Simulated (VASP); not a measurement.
# As in VASP: single point with PBE+D3(BJ)

Aim: the single point of As with PBE+D3(BJ).

Everything below comes from runs of VASP 6.6.1. Logs are shortened: lines on timing, memory, paths and dates and some standing lists are left out, and cuts for length are marked.

**1. The cell of the first run**

The cell holds a slab with vacuum, 2 atoms: a = 3.571 Å, b = 3.571 Å, c = 22.220 Å, α = 90.00°, β = 90.00°, γ = 120.00°.

**2. Single point, PBE+D3(BJ)**

Input file INCAR:

```
SYSTEM = As
PREC     = Accurate       ! precision mode
ENCUT    = 400            ! plane-wave cutoff, eV
EDIFF    = 1E-6           ! SCF threshold, eV
ISMEAR   = 0              ! smearing method
SIGMA    = 0.04           ! smearing width, eV
LREAL    = .False.        ! projectors in reciprocal space
LASPH    = .True.         ! aspherical terms in the spheres
NELM     = 120            ! most SCF steps
ALGO     = Normal         ! electronic algorithm
ISIF     = 2              ! what is computed and relaxed
LWAVE    = .False.        ! write WAVECAR
LCHARG   = .False.        ! write CHGCAR
LDIPOL   = .True.       
IDIPOL   = 3            
DIPOL    = 0.5 0.5 0.627
GGA      = PE             ! functional
IVDW     = 12             ! dispersion correction
NBANDS   = 22             ! bands
GGA_COMPAT= .False.      
NELMDL   = -8
```

Input file KPOINTS:

```
regular mesh
0
Gamma
  12 12 1
  0 0 0
```

Input file POSCAR:

```
As
1.0
    3.5708955070      0.0000000000      0.0000000000
   -1.7854477535      3.0924862233      0.0000000000
    0.0000000000      0.0000000000     22.2200000000
As
2
Direct
    0.0000000000      0.0000000000      0.5957884090
    0.6666666667      0.3333333333      0.6586531760
```

Potentials or basis: VASP PAW PBE potentials, release 64 (As_d).

Started as:

```bash
cat potpaw_PBE.64/As_d/POTCAR > POTCAR
mpirun -np 1 vasp_std > vasp.out
```

OUTCAR:

```text
SYSTEM = As
   PREC = Accurate
   ENCUT = 400
   EDIFF = 1E-6
   ISMEAR = 0
   LREAL = .False.
   LASPH = .True.
   NELM = 120
   ISIF = 2
   GGA = PE
   IVDW = 12
   NELMDL = -8
 IVDW          = 12

 ion  position               nearest neighbor table
   1  0.000  0.000  0.596-   2 2.49   2 2.49   2 2.49
   2  0.667  0.333  0.659-   1 2.49   1 2.49   1 2.49

  LATTYP: Found a hexagonal cell.
 ALAT       =     3.5708955070
 C/A-ratio  =     6.2225287624

  Lattice vectors:

 A1 = (   3.5708955070,   0.0000000000,   0.0000000000)
 A2 = (  -1.7854477535,   3.0924862233,   0.0000000000)
 A3 = (   0.0000000000,   0.0000000000,  22.2200000000)

Analysis of symmetry for initial positions (statically):
=====================================================================
 Subroutine PRICEL returns:
 Original cell was already a primitive cell.

 Routine SETGRP: Setting up the symmetry group for a
 hexagonal supercell.

 Subroutine GETGRP returns: Found 12 space group operations
 (whereof  6 operations were pure point group operations)
 out of a pool of 24 trial point group operations.

The static configuration has the point symmetry C_3v.
 The point group associated with its full space group is D_3d.

Analysis of symmetry for dynamics (positions and initial velocities):
=====================================================================
 Subroutine PRICEL returns:
 Original cell was already a primitive cell.

 Routine SETGRP: Setting up the symmetry group for a
 hexagonal supercell.

 Subroutine GETGRP returns: Found 12 space group operations
 (whereof  6 operations were pure point group operations)
 out of a pool of 24 trial point group operations.

The dynamic configuration has the point symmetry C_3v.
 The point group associated with its full space group is D_3d.

 Subroutine INISYM returns: Found 12 space group operations
 (whereof  6 operations are pure point group operations),
 and found     1 'primitive' translations

----------------------------------------------------------------------------------------

                                     Primitive cell

  volume of cell :     245.3742

  direct lattice vectors                    reciprocal lattice vectors
     3.570895507  0.000000000  0.000000000     0.280041798  0.161682208  0.000000000
    -1.785447753  3.092486223  0.000000000     0.000000000  0.323364415  0.000000000
     0.000000000  0.000000000 22.220000000     0.000000000  0.000000000  0.045004500

  length of vectors
     3.570895507  3.570895507 22.220000000     0.323364415  0.323364415  0.045004500
[... 81 lines left out ...]
   ISIF   =      2    stress and relaxation
   ISYM   =      2    0-nonsym 1-usesym 2-fastsym
   POTIM  = 0.5000    time-step for ionic-motion
   TEBEG  =    0.0;   TEEND  =   0.0 temperature during run
   PSTRESS=    0.0 pullay stress
   NELECT =      30.0000    total number of electrons
   NUPDOWN=      -1.0000    fix difference up-down
   EMIN   =  10.00;   EMAX   =-10.00  energy-range for DOS
   EFERMI =   0.00;   METHOD = LEGACY
   ISMEAR =     0;   SIGMA  =   0.04  broadening in eV -4-tet -1-fermi 0-gaus
   EFERMI_NEDOS =   21; number of points for ismear=-14 and -15
   IALGO  =     38    algorithm
   IMIX   =      4    mixing-type and parameters
     AMIX     =   0.40;   BMIX     =  1.00
     AMIX_MAG =   1.60;   BMIX_MAG =  1.00
  volume/ion in A,a.u.               =     122.69       827.93
  Fermi-wavevector in a.u.,A,eV,Ry     =   0.812529  1.535457  8.982615  0.660204
  Thomas-Fermi vector in A             =   1.922088
   LORBIT       =      0    0 simple, 1 ext, 2 COOP (PROOUT), +10 PAW based schemes
   GGA     = PE    functional components
   LHFCALC =     F    Hartree Fock is set to
   AEXX    =    0.0000 exact exchange contribution
   IVDW    =    12    specifies the selected vdW correction
   LEPSILON=     F    determine dielectric tensor
   LRPA    =     F    only Hartree local field effects (RPA)
 non-spin polarized calculation
 Gauss-broadening in eV      SIGMA  =   0.04
  energy-cutoff  :      400.00
  volume of cell :      245.37
 maximum number of plane-waves:      4478
 NGX is ok and might be reduce to    24

 dipolmoment           0.000000      0.000000     -0.000000 electrons x Angstroem

 number of electron      30.0000004 magnetization

 dipolmoment           0.000000      0.000000      0.000004 electrons x Angstroem

 Free energy of the ion-electron system (eV)
  ---------------------------------------------------
  ext. energy  EPLUGINS =         0.00000000
  ---------------------------------------------------
  free energy    TOTEN  =        -9.35480859 eV

  energy without entropy =       -9.35480859  energy(sigma->0) =       -9.35480859

 E-fermi :  -3.6561     XC(G=0):  -2.5032

 val. band max:       -3.8523641530   @ k =   0.0000   0.0000   0.0000
 cond. band min:      -2.2965347047   @ k =   0.3333   0.0000   0.0000
 fundamental gap:      1.5558294483
 Fermi energy:        -3.6560523305

 k-point     1 :       0.0000    0.0000    0.0000
  band No.  band energies     occupation
      1     -39.0535      2.00000
      2     -39.0535      2.00000
      3     -39.0132      2.00000
      4     -39.0132      2.00000
      5     -38.9623      2.00000
      6     -38.9374      2.00000
[... 464 lines left out ...]
     21       5.1417      0.00000
     22       5.9552      0.00000

------------------------ aborting loop because EDIFF is reached ----------------------------------------

 vacuum level on the upper side and lower side of the slab       (xc-potential included)        -0.008        -0.008

 Edisp (eV)   -0.42394

 E8    (eV) :    -0.1923

  FORCE on cell =-STRESS in cart. coord.  units (eV):
  Direction    XX          YY          ZZ          XY          YZ          ZX
  --------------------------------------------------------------------------------------
  -------------------------------------------------------------------------------------
  Total      -0.04540    -0.04540    -0.01729     0.00000     0.00000    -0.00000
  in kB      -0.29643    -0.29643    -0.11287     0.00000     0.00000    -0.00000
  external pressure =       -0.24 kB  Pullay stress =        0.00 kB

 VOLUME and BASIS-vectors are now :
 -----------------------------------------------------------------------------
  energy-cutoff  :      400.00
  volume of cell :      245.37
      direct lattice vectors                 reciprocal lattice vectors
     3.570895507  0.000000000  0.000000000     0.280041798  0.161682208  0.000000000
    -1.785447753  3.092486223  0.000000000     0.000000000  0.323364415  0.000000000
     0.000000000  0.000000000 22.220000000     0.000000000  0.000000000  0.045004500

 POSITION                                       TOTAL-FORCE (eV/Angst)
 -----------------------------------------------------------------------------------
      0.00000      0.00000     13.23842        -0.000000      0.000000     -0.041361
      1.78545      1.03083     14.63527         0.000000     -0.000000      0.041361
 -----------------------------------------------------------------------------------
    total drift:                                0.000000      0.000000      0.001303

  FREE ENERGIE OF THE ION-ELECTRON SYSTEM (eV)
  ---------------------------------------------------
  free  energy   TOTEN  =        -9.7787499406 eV

  energy  without entropy=       -9.7787499406  energy(sigma->0) =       -9.77874994

 vacuum level on the upper side and lower side of the slab         1.421         1.421
```

OSZICAR:

```text
N       E                     dE             d eps       ncg     rms          rms(c)
DAV:   1     0.232253177508E+03    0.23225E+03   -0.14839E+04  1026   0.314E+03
DAV:   2     0.294688392723E+02   -0.20278E+03   -0.19243E+03   926   0.738E+02
DAV:   3    -0.720539516361E+01   -0.36674E+02   -0.36290E+02  1284   0.149E+02
DAV:   4    -0.927735572387E+01   -0.20720E+01   -0.20702E+01  1024   0.467E+01
[... 12 lines left out ...]
DAV:  17    -0.935476106606E+01   -0.61849E-04   -0.14555E-06   864   0.834E-03    0.120E-03
DAV:  18    -0.935479816870E+01   -0.37103E-04   -0.10037E-06   794   0.554E-03    0.534E-04
DAV:  19    -0.935480524980E+01   -0.70811E-05   -0.16347E-07   804   0.439E-03    0.291E-04
DAV:  20    -0.935480773721E+01   -0.24874E-05   -0.79030E-08   716   0.291E-03    0.112E-04
DAV:  21    -0.935480859449E+01   -0.85728E-06   -0.31084E-08   690   0.239E-03
   1 F= -.97787499E+01 E0= -.97787499E+01  d E =-.108511E-13
```

Wall time 1.7 min (1 thread of Intel Xeon Platinum 8375C at 2.90GHz (Ice Lake), shared host); peak memory 0.29 GiB.

What came out:

| Property | Result |
| --- | --- |
| Free energy | -9.7787 eV |
| Largest force | 0.041 eV/Å |
| Band gap on the k mesh | 1.56 eV (least direct gap 2.05 eV) |
| Dispersion energy per atom | -0.212 eV |

Forces on the atoms (eV/Å):
```
As   0.000  0.000 -0.041
As   0.000  0.000  0.041
```

Levels at points of the mesh, in eV from the valence-band top:
```csv
k point,band 11,band 12,band 13,band 14,band 15,band 16,band 17,band 18,band 19,band 20
"(0.00, 0.00, 0.00)",-13.68,-7.29,-0.70,0.00,0.00,2.05,3.52,3.52,4.76,4.99
"(0.50, 0.00, 0.00)",-11.17,-9.21,-3.53,-1.94,-1.69,1.94,3.05,4.52,6.20,8.27
```
